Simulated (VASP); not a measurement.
Here is a VASP 6.6.1 calculation.

File INCAR:

```
SYSTEM = CoSi
PREC     = Accurate       ! precision mode
ENCUT    = 520            ! plane-wave cutoff, eV
EDIFF    = 1E-6           ! SCF threshold, eV
ISMEAR   = 0              ! smearing method
SIGMA    = 0.15           ! smearing width, eV
LREAL    = .FALSE.        ! projectors in reciprocal space
LASPH    = .TRUE.         ! aspherical terms in the spheres
NELM     = 60             ! most SCF steps
ALGO     = Normal         ! electronic algorithm
ISIF     = 2              ! what is computed and relaxed
LWAVE    = .FALSE.        ! write WAVECAR
LCHARG   = .TRUE.         ! write CHGCAR
GGA      = PS             ! functional
LELF     = .TRUE.         ! ELF
LVHAR    = .TRUE.       
NBANDS   = 36             ! bands
```

KPOINTS

```
Automatic mesh
0
G
  10 10 10
  0 0 0
```

POSCAR

```
CoSi
1.0
    4.3858255181      0.0000000000      0.0000000000
    0.0000000000      4.3858255181      0.0000000000
    0.0000000000      0.0000000000      4.3858255181
Co Si
4 4
Direct
    0.1522266787      0.1522266787      0.1522266787
    0.3567858157      0.8522710440      0.6394088866
    0.6394088866      0.3567858157      0.8522710440
    0.8522710440      0.6394088866      0.3567858157
    0.8455050448      0.8455050448      0.8455050448
    0.6579569974      0.1546588148      0.3404261675
    0.3404261675      0.6579569974      0.1546588148
    0.1546588148      0.3404261675      0.6579569974
```

Potentials or basis: VASP PAW PBE potentials, release 64 (Co, Si).

Launch:

```bash
$ cat potpaw_PBE.64/Co/POTCAR potpaw_PBE.64/Si/POTCAR > POTCAR
$ mpirun -np 1 vasp_std > vasp.out
```

Problem. What does it give for the band gap on the k mesh?

Solution. Zero (bands 26 and 27 overlap by 0.28 eV).

Problem. Estimate the pressure.

Solution. 0.4 GPa.

Stress tensor (GPa, compression positive):
```
0.42 0.22 0.22
0.22 0.42 0.22
0.22 0.22 0.42
```

Caveat: the cell differs from its parent crystal (atoms displaced along a vibrational mode); the PAW data sets were made with another functional, which shifts forces and pressure a little. Spin polarisation is off, so any magnetic state and its effect on volume and gap are missing.

Run time: the PBEsol single point behind this (8 atoms in its input) took 4.1 min of wall time on one MPI rank of Intel Xeon 6975P-C (Granite Rapids). The host was shared with other jobs, which can slow a run.
